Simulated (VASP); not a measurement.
Set up this calculation in VASP 6.6.1, as the native input.

| Property | Result |
| --- | --- |
| Task | single point |
| Functional | LDA |
| Potentials or basis | VASP PAW LDA potentials, release 64 (Ag) |
| Cutoff | 500 eV |
| k mesh | 8 × 7 × 5 |
| Occupations | fermi-dirac, width 0.15 eV |
| Spin | no spin polarisation |
| Dipole correction | no |
| Further INCAR settings | ALGO = Normal; EDIFF = 1e-06; NBANDS = 12 |

The structure of Ag lies in POSCAR:

```
Ag
1.0
    2.8164430000      0.0000000000      0.0000000000
    0.0000000000      3.3538930000      0.0000000000
    0.0000000000      0.0000000000      5.4041770000
Ag
1
Direct
    0.0000000000      0.0000000000      0.0000000000
```

One way to write it, as run:

INCAR

```
SYSTEM = Ag
PREC = Accurate ; ENCUT = 500
EDIFF = 1E-6 ; ISMEAR = -1
SIGMA = 0.15 ; LREAL = .FALSE.
LASPH = .TRUE. ; NELM = 120
ALGO = Normal ; ISIF = 2
LWAVE = .FALSE. ; LCHARG = .FALSE.
GGA = CA ; NBANDS = 12
GGA_COMPAT = .FALSE.
```

KPOINTS

```
regular mesh
0
G
  8 7 5
  0 0 0
```

Potentials or basis: VASP PAW LDA potentials, release 64 (Ag).

Launch:

```sh
$ cat potpaw_LDA.64/Ag/POTCAR > POTCAR
$ mpirun -np 1 vasp_std > vasp.out
```

Results of the run:

- Pressure: -4.9 GPa
- Band gap on the k mesh: zero (an odd number of electrons rules out a gap without spin polarisation)

Caveat: the stress differs along the axes, from -8 to -0 GPa.

Wall time 12 s on 1 thread of Intel Xeon 8481C, with other jobs on the host, peak memory 0.16 GiB.
